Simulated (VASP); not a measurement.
Write the native input for VASP 6.6.1 that does the following.

```
Task                   : single point
Functional             : PBE
Dispersion             : D3(BJ)
Potentials or basis    : VASP PAW PBE potentials, release 64 (Cl, F)
Cutoff                 : 520 eV
k mesh                 : 1 × 1 × 1
Occupations            : gaussian, width 0.01 eV
Spin                   : no spin polarisation
Dipole correction      : no
Further INCAR settings : ALGO = Normal; EDIFF = 1e-07; NBANDS = 30
```

The structure of ClF5 lies in POSCAR:

```
ClF5
1.0
   12.4000000000      0.0000000000      0.0000000000
    0.0000000000     11.7000000000      0.0000000000
    0.0000000000      0.0000000000     11.8000000000
Cl F
1 5
Direct
    0.5000000000      0.4952477107      0.5059011232
    0.6377289312      0.5004768175      0.5005455228
    0.3622710688      0.5004768175      0.5005455228
    0.5000000000      0.6054448522      0.6011356975
    0.5000000000      0.5923149994      0.4063219694
    0.5000000000      0.3955009729      0.3999393039
```

One way to write it, as run:

INCAR

```
  PREC = Accurate
  ENCUT = 520
  EDIFF = 1E-7
  ISMEAR = 0
  SIGMA = 0.01
  LREAL = F
  LASPH = T
  NELM = 80
  ALGO = Normal
  ISIF = 2
  LWAVE = F
  LCHARG = T
  GGA = PE
  IVDW = 12
  LELF = T
  LVHAR = T
  NBANDS = 30
```

KPOINTS

```
regular mesh
0
Gamma
  1 1 1
```

Potentials or basis: VASP PAW PBE potentials, release 64 (Cl, F).

The run is started by

```console
$ cat potpaw_PBE.64/Cl/POTCAR potpaw_PBE.64/F/POTCAR > POTCAR
$ mpirun -np 1 vasp_gam > vasp.out
```

Results of the run:

```yaml
Largest_force: 0.111 eV/Å
Gap_between_the_frontier_levels: 3.65 eV
Dispersion_energy_per_atom: -0.015 eV
```

Run time: 4.4 min on 1 thread of Intel(R) Xeon(R) Platinum 8259CL CPU @ 2.50GHz (Skylake/Cascade Lake) (shared host), peak memory 1.3 GiB.
